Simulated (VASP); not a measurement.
# SiGe (P6_3mc) in VASP: single point with PBEsol

Aim: the single point of SiGe with PBEsol.

Program: VASP 6.6.1. These are calculated values, not measurements. Logs are shortened: lines on timing, memory, paths and dates and some standing lists are left out, and cuts for length are marked.

### 1 The cell of the first run

It takes space group P6_3mc (No. 186, hexagonal). The conventional cell has a = 3.979 Å, b = 3.979 Å, c = 6.366 Å, α = 90.00°, β = 90.00°, γ = 120.00°. Within 3.2 Å of Si (site symmetry 3m) lie 4 Ge at 2.39 to 2.43 Å. Ge (site symmetry 3m) has 4 Si at 2.39 to 2.43 Å within 3.2 Å.

### 2 Single point, PBEsol (biaxial strain in the a-b plane: +2.0 %)

The input, INCAR:

```
PREC     = Accurate       # precision mode
ENCUT    = 520            # plane-wave cutoff, eV
EDIFF    = 1E-7           # SCF threshold, eV
ISMEAR   = 0              # smearing method
SIGMA    = 0.02           # smearing width, eV
LREAL    = F              # projectors in reciprocal space
LASPH    = T              # aspherical terms in the spheres
NELM     = 80             # most SCF steps
ALGO     = Normal         # electronic algorithm
ISIF     = 2              # what is computed and relaxed
LWAVE    = F              # write WAVECAR
LCHARG   = F              # write CHGCAR
GGA      = PS             # functional
NBANDS   = 26             # bands
```

The input, KPOINTS:

```
regular mesh
0
Gamma
  12 12 6
```

The input, POSCAR:

```
SiGe
1.0
    3.9786088271      0.0000000000      0.0000000000
   -1.9893044136      3.4455763160      0.0000000000
    0.0000000000      0.0000000000      6.3660720563
Si Ge
2 2
Direct
    0.6666666667      0.3333333333      0.8753921940
    0.3333333333      0.6666666667      0.3753921940
    0.6666666667      0.3333333333      0.4996068060
    0.3333333333      0.6666666667     -0.0003931940
```

Potentials or basis: VASP PAW PBE potentials, release 64 (Si, Ge_d).

Started as:

```sh
cat potpaw_PBE.64/Si/POTCAR potpaw_PBE.64/Ge_d/POTCAR > POTCAR
mpirun -np 1 vasp_std > vasp.out
```

OUTCAR:

```text
PREC = Accurate
   ENCUT = 520
   EDIFF = 1E-7
   ISMEAR = 0
   LREAL = F
   LASPH = T
   NELM = 80
   ISIF = 2
   GGA = PS

 ion  position               nearest neighbor table
   1  0.667  0.333  0.875-   3 2.39   4 2.43   4 2.43   4 2.43
   2  0.333  0.667  0.375-   4 2.39   3 2.43   3 2.43   3 2.43
   3  0.667  0.333  0.500-   1 2.39   2 2.43   2 2.43   2 2.43
   4  0.333  0.667  1.000-   2 2.39   1 2.43   1 2.43   1 2.43

  LATTYP: Found a hexagonal cell.
 ALAT       =     3.9786088271
 C/A-ratio  =     1.6000748837

  Lattice vectors:

 A1 = (   3.9786088271,   0.0000000000,   0.0000000000)
 A2 = (  -1.9893044136,   3.4455763160,   0.0000000000)
 A3 = (   0.0000000000,   0.0000000000,   6.3660720563)

Analysis of symmetry for initial positions (statically):
=====================================================================
 Subroutine PRICEL returns:
 Original cell was already a primitive cell.

 Routine SETGRP: Setting up the symmetry group for a
 hexagonal supercell.

 Subroutine GETGRP returns: Found 12 space group operations
 (whereof  6 operations were pure point group operations)
 out of a pool of 24 trial point group operations.

The static configuration has the point symmetry C_3v.
 The point group associated with its full space group is C_6v.

Analysis of symmetry for dynamics (positions and initial velocities):
=====================================================================
 Subroutine PRICEL returns:
 Original cell was already a primitive cell.

 Routine SETGRP: Setting up the symmetry group for a
 hexagonal supercell.

 Subroutine GETGRP returns: Found 12 space group operations
 (whereof  6 operations were pure point group operations)
 out of a pool of 24 trial point group operations.

The dynamic configuration has the point symmetry C_3v.
 The point group associated with its full space group is C_6v.

 Subroutine INISYM returns: Found 12 space group operations
 (whereof  6 operations are pure point group operations),
 and found     1 'primitive' translations

----------------------------------------------------------------------------------------

                                     Primitive cell

  volume of cell :      87.2699

  direct lattice vectors                    reciprocal lattice vectors
     3.978608827  0.000000000  0.000000000     0.251344136  0.145113605  0.000000000
    -1.989304414  3.445576316  0.000000000     0.000000000  0.290227210  0.000000000
     0.000000000  0.000000000  6.366072056     0.000000000  0.000000000  0.157082733

  length of vectors
     3.978608827  3.978608827  6.366072056     0.290227210  0.290227210  0.157082733

  position of ions in fractional coordinates (direct lattice)
     0.666666667  0.333333333  0.875392194
     0.333333333  0.666666667  0.375392194
     0.666666667  0.333333333  0.499606806
     0.333333333  0.666666667  0.999606806

  ion indices of the primitive-cell ions
   primitive index   ion index
                 1           1
                 2           2
                 3           3
                 4           4

----------------------------------------------------------------------------------------

 KPOINTS: regular mesh

Automatic generation of k-mesh.
 Grid dimensions read from file:
 generate k-points for:   12   12    6

 Generating k-lattice:

  Cartesian coordinates                     Fractional coordinates (reciprocal lattice)
     0.020945345  0.012092800  0.000000000     0.083333333  0.000000000  0.000000000
     0.000000000  0.024185601  0.000000000     0.000000000  0.083333333  0.000000000
     0.000000000  0.000000000  0.026180456     0.000000000  0.000000000  0.166666667

  Length of vectors
     0.024185601  0.024185601  0.026180456

  Shift w.r.t. Gamma in fractional coordinates (k-lattice)
     0.000000000  0.000000000  0.000000000

 Subroutine IBZKPT returns following result:
 ===========================================

 Found     76 irreducible k-points:

 Following reciprocal coordinates:
            Coordinates               Weight
  0.000000  0.000000  0.000000      1.000000
  0.083333  0.000000  0.000000      6.000000
  0.166667  0.000000  0.000000      6.000000
  0.250000  0.000000  0.000000      6.000000
  0.333333  0.000000  0.000000      6.000000
  0.416667  0.000000  0.000000      6.000000
[... 16 lines left out ...]
  0.250000  0.000000  0.166667     12.000000
  0.333333  0.000000  0.166667     12.000000
 [... further k-points ...]
   k-points           NKPTS =     76   k-points in BZ     NKDIM =     76   number of bands    NBANDS=     26
   number of dos      NEDOS =    301   number of ions     NIONS =      4
   total plane-waves  NPLWV =  43200
   dimension x,y,z NGX =    30 NGY =   30 NGZ =   48
   dimension x,y,z NGXF=    60 NGYF=   60 NGZF=   96
   ions per type =               2   2
   NGX,Y,Z   is equivalent  to a cutoff of  12.54, 12.54, 12.53 a.u.
   NGXF,Y,Z  is equivalent  to a cutoff of  25.07, 25.07, 25.07 a.u.
 SYSTEM =  unknown system
   PREC   = accura    normal or accurate (medium, high low for compatibility)
   ISTART =      0    job   : 0-new  1-cont  2-samecut
   ICHARG =      2    charge: 1-file 2-atom 10-const
   ISPIN  =      1    spin polarized calculation?
   LNONCOLLINEAR =      F non collinear calculations
   LSORBIT =      F    spin-orbit coupling
   LASPH  =      T    aspherical Exc in radial PAW
   ENCUT  =  520.0 eV  38.22 Ry    6.18 a.u.   7.40  7.40 11.84*2*pi/ulx,y,z
   NELM   =     80;   NELMIN=  2; NELMDL= -5     # of ELM steps
   EDIFF  = 0.1E-06   stopping-criterion for ELM
   LREAL  =      F    real-space projection
   EDIFFG = 0.1E-05   stopping-criterion for IOM
   NSW    =      0    number of steps for IOM
   IBRION =     -1    ionic relax: 0-MD 1-quasi-New 2-CG
   NFREE  =      0    steps in history (QN), initial steepest desc. (CG)
   ISIF   =      2    stress and relaxation
   ISYM   =      2    0-nonsym 1-usesym 2-fastsym
   POTIM  = 0.5000    time-step for ionic-motion
   TEBEG  =    0.0;   TEEND  =   0.0 temperature during run
   PSTRESS=    0.0 pullay stress
   NELECT =      36.0000    total number of electrons
   NUPDOWN=      -1.0000    fix difference up-down
   EMIN   =  10.00;   EMAX   =-10.00  energy-range for DOS
   EFERMI =   0.00;   METHOD = LEGACY
   ISMEAR =     0;   SIGMA  =   0.02  broadening in eV -4-tet -1-fermi 0-gaus
   EFERMI_NEDOS =   21; number of points for ismear=-14 and -15
   IALGO  =     38    algorithm
   IMIX   =      4    mixing-type and parameters
     AMIX     =   0.40;   BMIX     =  1.00
     AMIX_MAG =   1.60;   BMIX_MAG =  1.00
  volume/ion in A,a.u.               =      21.82       147.23
  Fermi-wavevector in a.u.,A,eV,Ry     =   1.218674  2.302959 20.206905  1.485166
  Thomas-Fermi vector in A             =   2.353952
   LORBIT       =      0    0 simple, 1 ext, 2 COOP (PROOUT), +10 PAW based schemes
   GGA     = PS    functional components
   LHFCALC =     F    Hartree Fock is set to
   AEXX    =    0.0000 exact exchange contribution
   IVDW    =     0    specifies the selected vdW correction
   LEPSILON=     F    determine dielectric tensor
   LRPA    =     F    only Hartree local field effects (RPA)
 non-spin polarized calculation
 Gauss-broadening in eV      SIGMA  =   0.02
  energy-cutoff  :      520.00
  volume of cell :       87.27
 maximum number of plane-waves:      2394
 NGX is ok and might be reduce to    30

 number of electron      36.0000008 magnetization

 Free energy of the ion-electron system (eV)
  ---------------------------------------------------
  ext. energy  EPLUGINS =         0.00000000
  ---------------------------------------------------
  free energy    TOTEN  =       -21.21489252 eV

  energy without entropy =      -21.21485892  energy(sigma->0) =      -21.21487572

 E-fermi :   5.2702     XC(G=0):  -9.7586

 val. band max:        5.2603626290   @ k =   0.0000   0.0000   0.0000
 cond. band min:       5.2705699915   @ k =   0.0000   0.0000   0.0000
 fundamental gap:      0.0102073625
 Fermi energy:         5.2701592825

 k-point     1 :       0.0000    0.0000    0.0000
  band No.  band energies     occupation
      1     -19.2199      2.00000
      2     -19.2192      2.00000
      3     -19.2160      2.00000
      4     -19.2160      2.00000
      5     -19.2136      2.00000
      6     -19.2136      2.00000
[... 18 lines left out ...]
     25       9.5186      0.00000
     26      11.5767      0.00000

 k-point     2 :       0.0833    0.0000    0.0000
  band No.  band energies     occupation
      1     -19.2200      2.00000
      2     -19.2190      2.00000
      3     -19.2161      2.00000
      4     -19.2157      2.00000
      5     -19.2134      2.00000
      6     -19.2131      2.00000
[... 18 lines left out ...]
     25       9.8143      0.00000
     26      11.1000      0.00000

 k-point     3 :       0.1667    0.0000    0.0000
  band No.  band energies     occupation
      1     -19.2203      2.00000
      2     -19.2184      2.00000
      3     -19.2161      2.00000
      4     -19.2147      2.00000
      5     -19.2127      2.00000
      6     -19.2120      2.00000
[... 18 lines left out ...]
     25      10.3766      0.00000
     26      10.5915      0.00000

 k-point     4 :       0.2500    0.0000    0.0000
  band No.  band energies     occupation
      1     -19.2211      2.00000
      2     -19.2177      2.00000
      3     -19.2160      2.00000
      4     -19.2136      2.00000
      5     -19.2116      2.00000
      6     -19.2106      2.00000
[... 18 lines left out ...]
     25      11.5528      0.00000
     26      11.7092      0.00000
[... 496 lines left out ...]
      1     -19.2202      2.00000
      2     -19.2186      2.00000
      3     -19.2158      2.00000
      4     -19.2146      2.00000
      5     -19.2129      2.00000
      6     -19.2122      2.00000
[... 18 lines left out ...]
     25      10.3612      0.00000
     26      10.9168      0.00000

 k-point    23 :       0.2500    0.0000    0.1667
  band No.  band energies     occupation
      1     -19.2209      2.00000
      2     -19.2183      2.00000
      3     -19.2154      2.00000
      4     -19.2134      2.00000
      5     -19.2118      2.00000
      6     -19.2108      2.00000
[... 18 lines left out ...]
     25      11.2777      0.00000
     26      11.3989      0.00000

 k-point    24 :       0.3333    0.0000    0.1667
  band No.  band energies     occupation
      1     -19.2218      2.00000
      2     -19.2183      2.00000
      3     -19.2147      2.00000
      4     -19.2123      2.00000
      5     -19.2106      2.00000
      6     -19.2094      2.00000
[... 18 lines left out ...]
     25      11.9778      0.00000
     26      12.5050      0.00000

 [... further k-points ...]

------------------------ aborting loop because EDIFF is reached ----------------------------------------

  FORCE on cell =-STRESS in cart. coord.  units (eV):
  Direction    XX          YY          ZZ          XY          YZ          ZX
  --------------------------------------------------------------------------------------
  -------------------------------------------------------------------------------------
  Total       -2.1119442     -2.1119442      0.9710238      0.0000000     -0.0000000      0.0000000
  in kB      -38.7729059    -38.7729059     17.8268992      0.0000000     -0.0000000      0.0000000
  external PRESSURE =     -19.9063042 kB  Pullay stress =       0.0000000 kB

 VOLUME and BASIS-vectors are now :
 -----------------------------------------------------------------------------
  energy-cutoff  :      520.00
  volume of cell :       87.27
      direct lattice vectors                 reciprocal lattice vectors
     3.978608827  0.000000000  0.000000000     0.251344136  0.145113605  0.000000000
    -1.989304414  3.445576316  0.000000000     0.000000000  0.290227210  0.000000000
     0.000000000  0.000000000  6.366072056     0.000000000  0.000000000  0.157082733

 POSITION                                       TOTAL-FORCE (eV/Angst)
 -----------------------------------------------------------------------------------
      1.98930      1.14853      5.57281        -0.000000      0.000000      0.187881
     -0.00000      2.29705      2.38977        -0.000000      0.000000      0.187881
      1.98930      1.14853      3.18053         0.000000     -0.000000     -0.187881
     -0.00000      2.29705      6.36357         0.000000      0.000000     -0.187881
 -----------------------------------------------------------------------------------
    total drift:                                0.000000      0.000000     -0.000368

  FREE ENERGIE OF THE ION-ELECTRON SYSTEM (eV)
  ---------------------------------------------------
  free  energy   TOTEN  =       -21.2148925190 eV

  energy  without entropy=      -21.2148589180  energy(sigma->0) =      -21.21487572
```

It took 1.8 min on 1 thread of Intel Xeon Platinum 8375C at 2.90GHz (Ice Lake), shared host; peak memory 0.29 GiB.

Results:

* Free energy: -21.2149 eV
* Pressure: -2.0 GPa
* Largest force: 0.188 eV/Å
* Band gap on the k mesh: 0.01 eV

Forces on the atoms (eV/Å):
```
Si   0.000  0.000  0.188
Si   0.000  0.000  0.188
Ge   0.000  0.000 -0.188
Ge   0.000  0.000 -0.188
```

Caveat: the cell differs from its parent crystal (biaxial strain in the a-b plane: +2.0 %); the stress differs along the axes, from -4 to 2 GPa; semilocal functionals underestimate gaps, and a narrow one can read as zero; the PAW data sets were made with another functional, which shifts forces and pressure a little.
